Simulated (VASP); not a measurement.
A run of VASP 6.6.1 is set up as follows.

INCAR

```
SYSTEM = NbAlF3
PREC = Accurate
ENCUT = 600
EDIFF = 1E-7
ISMEAR = 0
SIGMA = 0.2
LREAL = .FALSE.
LASPH = .TRUE.
NELM = 120
ALGO = Normal
ISIF = 3
LWAVE = .FALSE.
LCHARG = .FALSE.
GGA = PE
IBRION = 2
NSW = 36
EDIFFG = -0.08
GGA_COMPAT = .FALSE.
NELMIN = 4
```

The input KPOINTS:

```
Automatic mesh
0
G
  4 4 4
  0 0 0
```

File POSCAR:

```
NbAlF3
1.0
    3.8822015800      0.0000000000      0.0000000000
    0.0000000000      3.8822015800      0.0000000000
    0.0000000000      0.0000000000      3.8822015800
Al Nb F
1 1 3
Direct
    0.0000000000      0.0000000000      0.0000000000
    0.5000000000      0.5000000000      0.5000000000
    0.5000000000      0.0000000000      0.0000000000
    0.0000000000      0.5000000000      0.0000000000
    0.0000000000      0.0000000000      0.5000000000
```

Potentials or basis: VASP PAW PBE potentials, release 64 (Al, Nb_sv, F).

Command:

```console
$ cat potpaw_PBE.64/Al/POTCAR potpaw_PBE.64/Nb_sv/POTCAR potpaw_PBE.64/F/POTCAR > POTCAR
$ mpirun -np 1 vasp_std > vasp.out
```

What does it give for the space group after relaxing (to 0.1 Å)?

Pm-3m (No. 221).

What does it give for the relaxed cell?

a = 4.060 Å, b = 4.060 Å, c = 4.060 Å, α = 90.00°, β = 90.00°, γ = 90.00°.

What does it give for the relaxed volume?

13.39 Å³/atom.

The path:
```csv
step,energy change (eV),largest force (eV/Å),pressure (GPa),volume (Å³)
1,0.0000,0.0000,13.03,58.51
2,-0.2819,0.0000,-0.74,66.95
```

Caveat: the k points lie up to 0.39 Å⁻¹ apart in the final cell, too coarse for converged energies and pressures of a metal; the highest band is partly filled, so the run has too few bands; an odd number of electrons without spin polarisation forces a metal; a magnetic or distorted state may lie lower.

Time and hardware: the PBE cell relaxation behind this (5 atoms in its input) took 26 s on one MPI rank of Intel Xeon 8481C. The host was shared with other jobs, which can slow a run.
